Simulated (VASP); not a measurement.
# Pb (Fm-3m) in VASP: a series of runs

Pb is run at these levels: r2SCAN; tasks: single point.

Everything below comes from runs of VASP 6.6.1. Logs are shortened: lines on timing, memory, paths and dates and some standing lists are left out, and cuts for length are marked.

## 1. The cell of the first run

It takes space group Fm-3m (No. 225, cubic). The conventional cell has a = 4.894 Å, b = 4.894 Å, c = 4.894 Å, α = 90.00°, β = 90.00°, γ = 90.00°. Within 4.5 Å of Pb (site symmetry m-3m) lie 12 Pb at 3.46 Å.

## 2. Single point, r2SCAN (29.30 Å³/atom)

Contents of POSCAR:

```
Pb
1.0
    0.0000000000      2.4468043775      2.4468043775
    2.4468043775      0.0000000000      2.4468043775
    2.4468043775      2.4468043775      0.0000000000
Pb
1
Direct
    0.0000000000      0.0000000000      0.0000000000
```

Contents of INCAR.step1:

```
ALGO = Normal
EDIFF = 1E-5
ENCUT = 550
GGA = PE
GGA_COMPAT = False
ISMEAR = 0
LASPH = True
LCHARG = False
LREAL = False
LWAVE = True
NBANDS = 13
NELM = 120
PREC = Accurate
SIGMA = 0.1
```

Contents of INCAR.step2:

```
ALGO = Normal
EDIFF = 1E-6
ENCUT = 550
GGA_COMPAT = False
ISIF = 2
ISMEAR = 0
ISTART = 1
LASPH = True
LCHARG = True
LELF = True
LMIXTAU = True
LREAL = False
LVHAR = True
LWAVE = False
METAGGA = R2SCAN
NBANDS = 13
NELM = 120
PREC = Accurate
SIGMA = 0.1
```

Contents of KPOINTS:

```
k-points
0
Gamma
  14 14 14
```

Potentials or basis: VASP PAW PBE potentials, release 64 (Pb_d).

Run with:

```sh
$ cat potpaw_PBE.64/Pb_d/POTCAR > POTCAR
$ cp INCAR.step1 INCAR
$ mpirun -np 1 vasp_std > vasp.out
$ cp INCAR.step2 INCAR
$ mpirun -np 1 vasp_std > vasp.out
```

OUTCAR:

```text
EDIFF = 1E-6
   ENCUT = 550
   ISIF = 2
   ISMEAR = 0
   ISTART = 1
   LASPH = True
   LREAL = False
   METAGGA = R2SCAN
   NELM = 120
   PREC = Accurate

 ion  position               nearest neighbor table
   1  0.000  0.000  0.000-

  LATTYP: Found a face centered cubic cell.
 ALAT       =     4.8936087550

  Lattice vectors:

 A1 = (   0.0000000000,   2.4468043775,   2.4468043775)
 A2 = (   2.4468043775,   0.0000000000,   2.4468043775)
 A3 = (   2.4468043775,   2.4468043775,   0.0000000000)

Analysis of symmetry for initial positions (statically):
=====================================================================
 Subroutine PRICEL returns:
 Original cell was already a primitive cell.

 Routine SETGRP: Setting up the symmetry group for a
 face centered cubic supercell.

 Subroutine GETGRP returns: Found 48 space group operations
 (whereof 48 operations were pure point group operations)
 out of a pool of 48 trial point group operations.

The static configuration has the point symmetry O_h .

Analysis of symmetry for dynamics (positions and initial velocities):
=====================================================================
 Subroutine PRICEL returns:
 Original cell was already a primitive cell.

 Routine SETGRP: Setting up the symmetry group for a
 face centered cubic supercell.

 Subroutine GETGRP returns: Found 48 space group operations
 (whereof 48 operations were pure point group operations)
 out of a pool of 48 trial point group operations.

The dynamic configuration has the point symmetry O_h .

 Subroutine INISYM returns: Found 48 space group operations
 (whereof 48 operations are pure point group operations),
 and found     1 'primitive' translations

----------------------------------------------------------------------------------------

                                     Primitive cell

  volume of cell :      29.2973

  direct lattice vectors                    reciprocal lattice vectors
     0.000000000  2.446804377  2.446804377    -0.204348171  0.204348171  0.204348171
     2.446804377  0.000000000  2.446804377     0.204348171 -0.204348171  0.204348171
     2.446804377  2.446804377  0.000000000     0.204348171  0.204348171 -0.204348171

  length of vectors
     3.460303935  3.460303935  3.460303935     0.353941415  0.353941415  0.353941415

  position of ions in fractional coordinates (direct lattice)
     0.000000000  0.000000000  0.000000000

  ion indices of the primitive-cell ions
   primitive index   ion index
                 1           1

----------------------------------------------------------------------------------------

 KPOINTS: k-points

[... 73 lines left out ...]
   ISIF   =      2    stress and relaxation
   ISYM   =      2    0-nonsym 1-usesym 2-fastsym
   POTIM  = 0.5000    time-step for ionic-motion
   TEBEG  =    0.0;   TEEND  =   0.0 temperature during run
   PSTRESS=    0.0 pullay stress
   NELECT =      14.0000    total number of electrons
   NUPDOWN=      -1.0000    fix difference up-down
   EMIN   =  10.00;   EMAX   =-10.00  energy-range for DOS
   EFERMI =   0.00;   METHOD = LEGACY
   ISMEAR =     0;   SIGMA  =   0.10  broadening in eV -4-tet -1-fermi 0-gaus
   EFERMI_NEDOS =   21; number of points for ismear=-14 and -15
   IALGO  =     38    algorithm
   IMIX   =      4    mixing-type and parameters
     AMIX     =   0.40;   BMIX     =  1.00
     AMIX_MAG =   1.60;   BMIX_MAG =  1.00
  volume/ion in A,a.u.               =      29.30       197.71
  Fermi-wavevector in a.u.,A,eV,Ry     =   1.279897  2.418654 22.288188  1.638136
  Thomas-Fermi vector in A             =   2.412356
   LORBIT       =      0    0 simple, 1 ext, 2 COOP (PROOUT), +10 PAW based schemes
   METAGGA = R2SCAN    functional components
   LHFCALC =     F    Hartree Fock is set to
   AEXX    =    0.0000 exact exchange contribution
   IVDW    =     0    specifies the selected vdW correction
   LEPSILON=     F    determine dielectric tensor
   LRPA    =     F    only Hartree local field effects (RPA)
 non-spin polarized calculation
 Gauss-broadening in eV      SIGMA  =   0.10
  energy-cutoff  :      550.00
  volume of cell :       29.30
 maximum number of plane-waves:       882
   NGX = 13   NGY = 13   NGZ = 13

 number of electron      13.9999999 magnetization

 Free energy of the ion-electron system (eV)
  ---------------------------------------------------
  ext. energy  EPLUGINS =         0.00000000
  ---------------------------------------------------
  free energy    TOTEN  =       -56.26579538 eV

  energy without entropy =      -56.26372999  energy(sigma->0) =      -56.26476269

 E-fermi :   7.6847     XC(G=0): -11.1127

 val. band max:        7.6491503954   @ k =  -0.2857   0.2857   0.0714
 cond. band min:       7.7546075520   @ k =   0.3571   0.2143   0.0000
 fundamental gap:      0.1054571566
 Fermi energy:         7.6846899829

 k-point     1 :       0.0000    0.0000    0.0000
  band No.  band energies     occupation
      1     -10.1355      2.00000
      2     -10.1355      2.00000
      3     -10.1355      2.00000
      4      -9.9711      2.00000
      5      -9.9711      2.00000
      6      -4.9284      2.00000
      7      15.6442      0.00000
      8      15.6442      0.00000
      9      15.6442      0.00000
     10      18.0551      0.00000
     11      20.3858      0.00000
     12      20.9886      0.00000
     13      20.9886      0.00000
[... 354 lines left out ...]
  band No.  band energies     occupation
      1     -10.1860      2.00000
      2     -10.0686      2.00000
      3     -10.0346      2.00000
      4      -9.9863      2.00000
      5      -9.8893      2.00000
      6      -3.3620      2.00000
      7       9.0528      0.00000
      8      12.7041      0.00000
      9      13.0295      0.00000
     10      16.7191      0.00000
     11      18.4313      0.00000
     12      22.5085      0.00000
     13      23.0801      0.00000

 [... further k-points ...]
[... 5 lines left out ...]
  --------------------------------------------------------------------------------------
  -------------------------------------------------------------------------------------
  Total        0.5842381      0.5842381      0.5842381     -0.0000000      0.0000000     -0.0000000
  in kB       31.9501373     31.9501373     31.9501373     -0.0000000      0.0000000     -0.0000000
  external PRESSURE =      31.9501373 kB  Pullay stress =       0.0000000 kB

 VOLUME and BASIS-vectors are now :
 -----------------------------------------------------------------------------
  energy-cutoff  :      550.00
  volume of cell :       29.30
      direct lattice vectors                 reciprocal lattice vectors
     0.000000000  2.446804377  2.446804377    -0.204348171  0.204348171  0.204348171
     2.446804377  0.000000000  2.446804377     0.204348171 -0.204348171  0.204348171
     2.446804377  2.446804377  0.000000000     0.204348171  0.204348171 -0.204348171

 POSITION                                       TOTAL-FORCE (eV/Angst)
 -----------------------------------------------------------------------------------
      0.00000      0.00000      0.00000         0.000000      0.000000      0.000000
 -----------------------------------------------------------------------------------
    total drift:                               -0.000000     -0.000000     -0.000000

  FREE ENERGIE OF THE ION-ELECTRON SYSTEM (eV)
  ---------------------------------------------------
  free  energy   TOTEN  =       -56.2657953839 eV

  energy  without entropy=      -56.2637299939  energy(sigma->0) =      -56.26476269
```

OUTCAR.step1:

```text
EDIFF = 1E-5
   ENCUT = 550
   GGA = PE
   ISMEAR = 0
   LASPH = True
   LREAL = False
[... 598 lines left out ...]

 POSITION                                       TOTAL-FORCE (eV/Angst)
 -----------------------------------------------------------------------------------
      0.00000      0.00000      0.00000         0.000000      0.000000      0.000000
 -----------------------------------------------------------------------------------
    total drift:                               -0.000000     -0.000000     -0.000000

  FREE ENERGIE OF THE ION-ELECTRON SYSTEM (eV)
  ---------------------------------------------------
  free  energy   TOTEN  =        -3.5345977048 eV

  energy  without entropy=       -3.5326211741  energy(sigma->0) =       -3.53360944
```

OSZICAR.step1:

```text
N       E                     dE             d eps       ncg     rms          rms(c)
DAV:   1     0.111781471066E+03    0.11178E+03   -0.74314E+03  2739   0.134E+03
DAV:   2     0.187276588150E+01   -0.10991E+03   -0.10639E+03  2814   0.329E+02
DAV:   3    -0.342195808874E+01   -0.52947E+01   -0.52710E+01  3358   0.765E+01
DAV:   4    -0.354216007352E+01   -0.12020E+00   -0.12017E+00  3353   0.120E+01
DAV:   5    -0.354740898302E+01   -0.52489E-02   -0.52487E-02  3771   0.238E+00    0.560E-01
DAV:   6    -0.353729683491E+01    0.10112E-01   -0.13437E-02  3456   0.206E+00    0.274E-01
DAV:   7    -0.353470093017E+01    0.25959E-02   -0.58540E-03  3554   0.128E+00    0.869E-02
DAV:   8    -0.353460227230E+01    0.98658E-04   -0.43232E-04  3833   0.332E-01    0.102E-02
DAV:   9    -0.353459770483E+01    0.45675E-05   -0.81063E-06  2282   0.560E-02
   1 F= -.35345977E+01 E0= -.35336094E+01  d E =-.197653E-02
```

Wall time 3.5 min (1 thread of Intel Xeon 8481C, shared host); peak memory 0.19 GiB.

Results:

| Quantity | Value |
| --- | --- |
| Free energy | -56.2658 eV |
| Pressure | 3.2 GPa |
| Band gap on the k mesh | zero (bands 7 and 8 overlap by 9.69 eV) |

Caveat: the cell stands under pressure; the PAW data sets were made with another functional, which shifts forces and pressure a little; spin-orbit coupling is left out, which moves the levels of the heavy elements.

## 3. Single point, r2SCAN (33.97 Å³/atom)

This run uses another cell than the first one, of 33.97 Å³/atom.

Contents of POSCAR:

```
Pb
1.0
    0.0000000000      2.5705859545      2.5705859545
    2.5705859545      0.0000000000      2.5705859545
    2.5705859545      2.5705859545      0.0000000000
Pb
1
Direct
    0.0000000000      0.0000000000      0.0000000000
```

Contents of INCAR.step1:

```
SYSTEM = Pb
ALGO = Normal ; EDIFF = 1E-5
ENCUT = 550 ; GGA = PE
GGA_COMPAT = .FALSE. ; ISMEAR = 0
LASPH = .TRUE. ; LCHARG = .FALSE.
LREAL = .FALSE. ; LWAVE = .TRUE.
NBANDS = 13 ; NELM = 120
PREC = Accurate ; SIGMA = 0.1
```

Contents of INCAR.step2:

```
SYSTEM = Pb
ALGO = Normal ; EDIFF = 1E-6
ENCUT = 550 ; GGA_COMPAT = .FALSE.
ISIF = 2 ; ISMEAR = 0
ISTART = 1 ; LASPH = .TRUE.
LCHARG = .TRUE. ; LELF = .TRUE.
LMIXTAU = .TRUE. ; LREAL = .FALSE.
LVHAR = .TRUE. ; LWAVE = .FALSE.
METAGGA = R2SCAN ; NBANDS = 13
NELM = 120 ; PREC = Accurate
SIGMA = 0.1
```

Contents of KPOINTS:

```
k-points
0
G
  14 14 14
  0 0 0
```

Potentials or basis: VASP PAW PBE potentials, release 64 (Pb_d).

Run with:

```sh
$ cat potpaw_PBE.64/Pb_d/POTCAR > POTCAR
$ cp INCAR.step1 INCAR
$ mpirun -np 1 vasp_std > vasp.out
$ cp INCAR.step2 INCAR
$ mpirun -np 1 vasp_std > vasp.out
```

It took 2.2 min on 1 thread of Intel Xeon 8481C, shared host; peak memory 0.19 GiB.

The run converged. Its results:

```yaml
Free_energy: -56.2560 eV
Pressure: -3.1 GPa
Band_gap_on_the_k_mesh: zero (bands 7 and 8 overlap by 8.17 eV)
```

Levels at points of the mesh, in eV from the Fermi level:
```
           k point  band 3  band 4  band 5  band 6  band 7  band 8  band 9  band 10  band 11  band 12
(0.00, 0.00, 0.00)  -17.65  -17.55  -17.55  -11.55    6.82    6.82    6.82    10.32    10.80    12.29
(0.50, 0.00, 0.00)  -17.65  -17.45  -17.45   -8.38   -3.82    5.16    5.16     9.07     9.85    11.14
(0.50, 0.50, 0.00)  -17.46  -17.42  -17.42   -7.15   -3.01    1.99    1.99     5.59     6.69    18.65
```

Caveat: the cell stands under tension; the PAW data sets were made with another functional, which shifts forces and pressure a little; spin-orbit coupling is left out, which moves the levels of the heavy elements.

## 4. Single point, r2SCAN (30.23 Å³/atom)

This run uses another cell than the first one, of 30.23 Å³/atom.

Contents of POSCAR:

```
Pb
1.0
    0.0000000000      2.4725621059      2.4725621059
    2.4725621059      0.0000000000      2.4725621059
    2.4725621059      2.4725621059      0.0000000000
Pb
1
Direct
    0.0000000000      0.0000000000      0.0000000000
```

Contents of INCAR.step1:

```
PREC = Accurate ; ENCUT = 550
ISMEAR = 0 ; SIGMA = 0.1
LREAL = False ; LASPH = True
NELM = 120 ; NBANDS = 13
GGA = PE ; ALGO = Normal
EDIFF = 1E-5 ; LWAVE = True
LCHARG = False ; GGA_COMPAT = False
```

Contents of INCAR.step2:

```
PREC = Accurate ; ENCUT = 550
EDIFF = 1E-6 ; ISMEAR = 0
SIGMA = 0.1 ; LREAL = False
LASPH = True ; NELM = 120
ALGO = Normal ; ISIF = 2
LWAVE = False ; LCHARG = False
METAGGA = R2SCAN ; LMIXTAU = True
NBANDS = 13 ; ISTART = 1
GGA_COMPAT = False
```

Contents of KPOINTS:

```
regular mesh
0
Gamma
  14 14 14
```

Run with:

```sh
$ cat potpaw_PBE.64/Pb_d/POTCAR > POTCAR
$ cp INCAR.step1 INCAR
$ mpirun -np 1 vasp_std > vasp.out
$ cp INCAR.step2 INCAR
$ mpirun -np 1 vasp_std > vasp.out
```

Run time: 3.2 min. Hardware: 1 thread of Intel Xeon 8481C, shared host; peak memory 0.19 GiB.

The run converged. Its results:

```yaml
Free_energy: -56.2796 eV
Pressure: 1.4 GPa
Band_gap_on_the_k_mesh: zero (bands 7 and 8 overlap by 9.36 eV)
```

Levels at points of the mesh, in eV from the Fermi level:
| k point | band 5 | band 6 | band 7 | band 8 | band 9 | band 10 |
| --- | --- | --- | --- | --- | --- | --- |
| (0.00, 0.00, 0.00) | -17.63 | -12.37 | 7.71 | 7.71 | 7.71 | 10.37 |
| (0.50, 0.00, 0.00) | -17.48 | -8.53 | -4.45 | 5.77 | 5.77 | 9.91 |
| (0.50, 0.50, 0.00) | -17.44 | -7.02 | -3.52 | 2.08 | 2.08 | 5.88 |

Caveat: the PAW data sets were made with another functional, which shifts forces and pressure a little; spin-orbit coupling is left out, which moves the levels of the heavy elements.

## 5. Overview

```tsv
cell	gap on the mesh (eV)	pressure (GPa)
a = 3.460 Å, angles 60.0°, 1 atom	none	3.2
a = 3.635 Å, angles 60.0°, 1 atom	none	-3.1
a = 3.497 Å, angles 60.0°, 1 atom	none	1.4
```

Alike in all rows: task single point; level r2SCAN; potentials or basis VASP PAW PBE potentials, release 64 (Pb_d); no spin polarisation; k mesh 14 × 14 × 14; cutoff (eV) 550; smearing gaussian 0.1 eV.

Caveats: the PAW data sets were made with another functional, which shifts forces and pressure a little; spin-orbit coupling is left out, which moves the levels of the heavy elements; the cell stands under pressure (at least some runs); the cell stands under tension (at least some runs).

Absolute energies hang on the potentials; compare differences alone.

The gap in the log of VASP goes by the Fermi energy; the results here count the filled bands.